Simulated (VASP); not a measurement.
# AlAs (F-43m) in VASP: settings compared

AlAs is run at these levels: PBE+D3(BJ), PBEsol, BLYP; tasks: single point.

All numbers are computed with VASP 6.6.1; they aren't measurements. Logs are shortened: lines on timing, memory, paths and dates and some standing lists are left out, and cuts for length are marked.

## 1. The cell of the first run

The structure is cubic, space group F-43m (No. 216). The conventional cell has a = 5.698 Å, b = 5.698 Å, c = 5.698 Å, α = 90.00°, β = 90.00°, γ = 90.00°. Within 3.3 Å of As (site symmetry -43m) lie 4 Al at 2.47 Å. Within 3.3 Å of Al (site symmetry -43m) lie 4 As at 2.47 Å.

## 2. Single point, PBE+D3(BJ)

Input file INCAR:

```
PREC = Accurate ; ENCUT = 500
EDIFF = 1E-6 ; ISMEAR = -1
SIGMA = 0.05 ; LREAL = False
LASPH = True ; NELM = 120
ALGO = Normal ; ISIF = 2
LWAVE = False ; LCHARG = False
GGA = PE ; IVDW = 12
NBANDS = 11 ; GGA_COMPAT = False
```

Input file KPOINTS:

```
Automatic mesh
0
Gamma
  8 8 8
```

Input file POSCAR:

```
AlAs
1.0
    0.0000000000      2.8491449171      2.8491449171
    2.8491449171      0.0000000000      2.8491449171
    2.8491449171      2.8491449171      0.0000000000
As Al
1 1
Direct
    0.7500000000      0.7500000000      0.7500000000
    0.0000000000      0.0000000000      0.0000000000
```

Potentials or basis: VASP PAW PBE potentials, release 64 (As, Al).

On the command line:

```
$ cat potpaw_PBE.64/As/POTCAR potpaw_PBE.64/Al/POTCAR > POTCAR
$ mpirun -np 1 vasp_std > vasp.out
```

OUTCAR:

```text
PREC = Accurate
   ENCUT = 500
   EDIFF = 1E-6
   ISMEAR = -1
   LREAL = False
   LASPH = True
   NELM = 120
   ISIF = 2
   GGA = PE
   IVDW = 12
 IVDW          = 12

 ion  position               nearest neighbor table
   1  0.750  0.750  0.750-   2 2.47   2 2.47   2 2.47   2 2.47
   2  0.000  0.000  0.000-   1 2.47   1 2.47   1 2.47   1 2.47

  LATTYP: Found a face centered cubic cell.
 ALAT       =     5.6982898342

  Lattice vectors:

 A1 = (   0.0000000000,   2.8491449171,   2.8491449171)
 A2 = (   2.8491449171,   0.0000000000,   2.8491449171)
 A3 = (   2.8491449171,   2.8491449171,   0.0000000000)

Analysis of symmetry for initial positions (statically):
=====================================================================
 Subroutine PRICEL returns:
 Original cell was already a primitive cell.

 Routine SETGRP: Setting up the symmetry group for a
 face centered cubic supercell.

 Subroutine GETGRP returns: Found 24 space group operations
 (whereof 24 operations were pure point group operations)
 out of a pool of 48 trial point group operations.

The static configuration has the point symmetry T_d .

Analysis of symmetry for dynamics (positions and initial velocities):
=====================================================================
 Subroutine PRICEL returns:
 Original cell was already a primitive cell.

 Routine SETGRP: Setting up the symmetry group for a
 face centered cubic supercell.

 Subroutine GETGRP returns: Found 24 space group operations
 (whereof 24 operations were pure point group operations)
 out of a pool of 48 trial point group operations.

The dynamic configuration has the point symmetry T_d .

 Subroutine INISYM returns: Found 24 space group operations
 (whereof 24 operations are pure point group operations),
 and found     1 'primitive' translations

----------------------------------------------------------------------------------------

                                     Primitive cell

  volume of cell :      46.2566

  direct lattice vectors                    reciprocal lattice vectors
     0.000000000  2.849144917  2.849144917    -0.175491249  0.175491249  0.175491249
     2.849144917  0.000000000  2.849144917     0.175491249 -0.175491249  0.175491249
     2.849144917  2.849144917  0.000000000     0.175491249  0.175491249 -0.175491249

  length of vectors
     4.029299383  4.029299383  4.029299383     0.303959760  0.303959760  0.303959760

  position of ions in fractional coordinates (direct lattice)
     0.750000000  0.750000000  0.750000000
     0.000000000  0.000000000  0.000000000

[... 85 lines left out ...]
   TEBEG  =    0.0;   TEEND  =   0.0 temperature during run
   PSTRESS=    0.0 pullay stress
   NELECT =       8.0000    total number of electrons
   NUPDOWN=      -1.0000    fix difference up-down
   EMIN   =  10.00;   EMAX   =-10.00  energy-range for DOS
   EFERMI =   0.00;   METHOD = LEGACY
   ISMEAR =    -1;   SIGMA  =   0.05  broadening in eV -4-tet -1-fermi 0-gaus
   EFERMI_NEDOS =   21; number of points for ismear=-14 and -15
   IALGO  =     38    algorithm
   IMIX   =      4    mixing-type and parameters
     AMIX     =   0.40;   BMIX     =  1.00
     AMIX_MAG =   1.60;   BMIX_MAG =  1.00
  volume/ion in A,a.u.               =      23.13       156.08
  Fermi-wavevector in a.u.,A,eV,Ry     =   0.912109  1.723637 11.319281  0.831944
  Thomas-Fermi vector in A             =   2.036467
   LORBIT       =      0    0 simple, 1 ext, 2 COOP (PROOUT), +10 PAW based schemes
   GGA     = PE    functional components
   LHFCALC =     F    Hartree Fock is set to
   AEXX    =    0.0000 exact exchange contribution
   IVDW    =    12    specifies the selected vdW correction
   LEPSILON=     F    determine dielectric tensor
   LRPA    =     F    only Hartree local field effects (RPA)
 non-spin polarized calculation
  energy-cutoff  :      500.00
  volume of cell :       46.26
 maximum number of plane-waves:      1211
 NGX is ok and might be reduce to    30
   NGX = 15   NGY = 15   NGZ = 15

 number of electron       7.9999999 magnetization

 Free energy of the ion-electron system (eV)
  ---------------------------------------------------
  ext. energy  EPLUGINS =         0.00000000
  ---------------------------------------------------
  free energy    TOTEN  =        -9.38474738 eV

  energy without entropy =       -9.38474737  energy(sigma->0) =       -9.38474738

 E-fermi :   4.4650     XC(G=0):  -8.9647

 val. band max:        3.7225992211   @ k =   0.0000   0.0000   0.0000
 cond. band min:       5.1912751208   @ k =   0.5000   0.5000   0.0000
 fundamental gap:      1.4686758997
 Fermi energy:         4.4649904887

 k-point     1 :       0.0000    0.0000    0.0000
  band No.  band energies     occupation
      1      -8.0324      2.00000
      2       3.7226      2.00000
      3       3.7226      2.00000
      4       3.7226      2.00000
      5       5.6269      0.00000
      6       7.9760      0.00000
      7       7.9760      0.00000
      8       7.9760      0.00000
      9      12.4873      0.00000
     10      12.6953      0.00000
     11      12.6953      0.00000
[... 309 lines left out ...]
 k-point    24 :      -0.3750    0.2500    0.1250
  band No.  band energies     occupation
      1      -6.4028      2.00000
      2      -1.4667      2.00000
      3       1.0819      2.00000
      4       2.2136      2.00000
      5       7.3438      0.00000
      6       7.9478      0.00000
      7      10.3240      0.00000
      8      11.2879      0.00000
      9      12.0030      0.00000
     10      14.6521      0.00000
     11      15.9009      0.00000

 [... further k-points ...]

------------------------ aborting loop because EDIFF is reached ----------------------------------------

 Edisp (eV)   -0.62081

 E8    (eV) :    -0.2712

  FORCE on cell =-STRESS in cart. coord.  units (eV):
  Direction    XX          YY          ZZ          XY          YZ          ZX
  --------------------------------------------------------------------------------------
  -------------------------------------------------------------------------------------
  Total      -0.31112    -0.31112    -0.31112     0.00000    -0.00000     0.00000
  in kB     -10.77611   -10.77611   -10.77611     0.00000    -0.00000     0.00000
  external pressure =      -10.78 kB  Pullay stress =        0.00 kB

 VOLUME and BASIS-vectors are now :
 -----------------------------------------------------------------------------
  energy-cutoff  :      500.00
  volume of cell :       46.26
      direct lattice vectors                 reciprocal lattice vectors
     0.000000000  2.849144917  2.849144917    -0.175491249  0.175491249  0.175491249
     2.849144917  0.000000000  2.849144917     0.175491249 -0.175491249  0.175491249
     2.849144917  2.849144917  0.000000000     0.175491249  0.175491249 -0.175491249

 POSITION                                       TOTAL-FORCE (eV/Angst)
 -----------------------------------------------------------------------------------
      4.27372      4.27372      4.27372        -0.000000     -0.000000     -0.000000
      0.00000      0.00000      0.00000         0.000000      0.000000      0.000000
 -----------------------------------------------------------------------------------
    total drift:                                0.000000      0.000000      0.000000

  FREE ENERGIE OF THE ION-ELECTRON SYSTEM (eV)
  ---------------------------------------------------
  free  energy   TOTEN  =       -10.0055618616 eV

  energy  without entropy=      -10.0055618523  energy(sigma->0) =      -10.00556186
```

OSZICAR:

```text
N       E                     dE             d eps       ncg     rms          rms(c)
DAV:   1     0.129650209427E+02    0.12965E+02   -0.27896E+03   638   0.522E+02
DAV:   2    -0.863625528387E+01   -0.21601E+02   -0.20546E+02   825   0.851E+01
DAV:   3    -0.959600375987E+01   -0.95975E+00   -0.95854E+00   830   0.178E+01
DAV:   4    -0.960289036715E+01   -0.68866E-02   -0.68861E-02   724   0.180E+00
DAV:   5    -0.960301505621E+01   -0.12469E-03   -0.12469E-03   796   0.234E-01    0.317E+00
DAV:   6    -0.941556801677E+01    0.18745E+00   -0.33943E-01   689   0.209E+00    0.183E+00
DAV:   7    -0.938389285538E+01    0.31675E-01   -0.16450E-01   734   0.158E+00    0.676E-01
DAV:   8    -0.938449365006E+01   -0.60079E-03   -0.11172E-02   698   0.491E-01    0.110E-01
DAV:   9    -0.938460560351E+01   -0.11195E-03   -0.41300E-04   773   0.116E-01    0.619E-02
DAV:  10    -0.938474389393E+01   -0.13829E-03   -0.18746E-04   705   0.729E-02    0.719E-03
DAV:  11    -0.938474742427E+01   -0.35303E-05   -0.20968E-05   754   0.193E-02    0.575E-03
DAV:  12    -0.938474737983E+01    0.44431E-07   -0.19689E-06   725   0.686E-03
   1 F= -.10005562E+02 E0= -.10005562E+02  d E =-.932590E-08
```

stdout:

```text
POSCAR found type information on POSCAR AsAl
 POSCAR found :  2 types and       2 ions
 scaLAPACK will be used
 LDA part: xc-table for (Slater+PW92), standard interpolation
 POSCAR, INCAR and KPOINTS ok, starting setup
 FFT: planning ... GRIDC
 FFT: planning ... GRID_SOFT
 FFT: planning ... GRID
 WAVECAR not read
 entering main loop
```

Wall time 17 s (1 thread of Intel Xeon Platinum 8488C (Sapphire Rapids), shared host); peak memory 0.18 GiB.

Results:

```yaml
Free_energy: -10.0056 eV
Pressure: -1.1 GPa
Band_gap_on_the_k_mesh: 1.47 eV, indirect (least direct gap 1.90 eV)
Dispersion_energy_per_atom: -0.310 eV
```

Levels at points of the mesh, in eV from the valence-band top:
```csv
k point,band 1,band 2,band 3,band 4,band 5,band 6,band 7,band 8
"(0.00, 0.00, 0.00)",-11.76,0.00,0.00,0.00,1.90,4.25,4.25,4.25
"(0.50, 0.00, 0.00)",-10.38,-5.48,-0.81,-0.81,2.07,4.67,4.67,7.71
"(0.50, 0.50, 0.00)",-9.85,-5.36,-2.13,-2.13,1.47,2.29,10.18,10.18
```

## 3. Single point, PBEsol

This run uses another cell than the first one, of 22.84 Å³/atom, 0.988 times its volume.

Input file INCAR:

```
PREC = Accurate ; ENCUT = 500
EDIFF = 1E-6 ; ISMEAR = -1
SIGMA = 0.05 ; LREAL = F
LASPH = T ; NELM = 120
ALGO = Normal ; ISIF = 2
LWAVE = F ; LCHARG = F
GGA = PS ; NBANDS = 11
GGA_COMPAT = F
```

KPOINTS is that of step 2.

Input file POSCAR:

```
AlAs
1.0
    0.0000000000      2.8372982330      2.8372982330
    2.8372982330      0.0000000000      2.8372982330
    2.8372982330      2.8372982330      0.0000000000
As Al
1 1
Direct
    0.7500000000      0.7500000000      0.7500000000
    0.0000000000      0.0000000000      0.0000000000
```

Potentials or basis: VASP PAW PBE potentials, release 64 (As, Al).

On the command line:

```
$ cat potpaw_PBE.64/As/POTCAR potpaw_PBE.64/Al/POTCAR > POTCAR
$ mpirun -np 1 vasp_std > vasp.out
```

It took 14 s on 1 thread of Intel Xeon Platinum 8488C (Sapphire Rapids), shared host; peak memory 0.17 GiB.

Results (log left out):

| Item | Value |
| --- | --- |
| Free energy | -10.0647 eV |
| Pressure | 0.3 GPa |
| Band gap on the k mesh | 1.33 eV, indirect (least direct gap 1.92 eV) |

Levels at points of the mesh, in eV from the valence-band top:
```tsv
k point	band 2	band 3	band 4	band 5	band 6	band 7
(0.00, 0.00, 0.00)	0.00	0.00	0.00	1.92	4.25	4.25
(0.50, 0.00, 0.00)	-5.57	-0.82	-0.82	2.05	4.63	4.63
(0.50, 0.50, 0.00)	-5.42	-2.17	-2.17	1.33	2.22	10.23
```

Caveat: the PAW data sets were made with another functional, which shifts forces and pressure a little.

## 4. Single point, BLYP

This run uses another cell than the first one, of 22.22 Å³/atom, 0.961 times its volume.

Input file INCAR:

```
PREC = Accurate
ENCUT = 500
EDIFF = 1E-6
ISMEAR = -1
SIGMA = 0.05
LREAL = F
LASPH = T
NELM = 120
ALGO = Normal
ISIF = 2
LWAVE = F
LCHARG = T
GGA = B5
ALDAX = 1.0
AGGAX = 1.0
AGGAC = 1.0
ALDAC = 0.0
LELF = T
LVHAR = T
NBANDS = 11
GGA_COMPAT = F
```

KPOINTS is that of step 3.

Input file POSCAR:

```
AlAs
1.0
    0.0000000000      2.8114034545      2.8114034545
    2.8114034545      0.0000000000      2.8114034545
    2.8114034545      2.8114034545      0.0000000000
As Al
1 1
Direct
    0.7500000000      0.7500000000      0.7500000000
    0.0000000000      0.0000000000      0.0000000000
```

On the command line:

```
$ cat potpaw_PBE.64/As/POTCAR potpaw_PBE.64/Al/POTCAR > POTCAR
$ mpirun -np 1 vasp_std > vasp.out
```

Run time: 18 s. Hardware: 1 thread of Intel Xeon Platinum 8488C (Sapphire Rapids), shared host; peak memory 0.17 GiB.

Results (log left out):

- Free energy: -8.0671 eV
- Pressure: 7.1 GPa
- Band gap on the k mesh: 1.66 eV, indirect (least direct gap 2.28 eV)

Levels at points of the mesh, in eV from the valence-band top:
```tsv
k point	band 1	band 2	band 3	band 4	band 5	band 6	band 7	band 8	band 9
(0.00, 0.00, 0.00)	-11.95	0.00	0.00	0.00	2.28	4.41	4.41	4.41	9.18
(0.50, 0.00, 0.00)	-10.52	-5.58	-0.83	-0.83	2.30	4.84	4.84	8.11	11.51
(0.50, 0.50, 0.00)	-9.96	-5.46	-2.17	-2.17	1.66	2.43	10.55	10.55	12.08
```

Caveat: the PAW data sets were made with another functional, which shifts forces and pressure a little. A k mesh can miss the band edges.

(Part 1 of 2 ends here.)
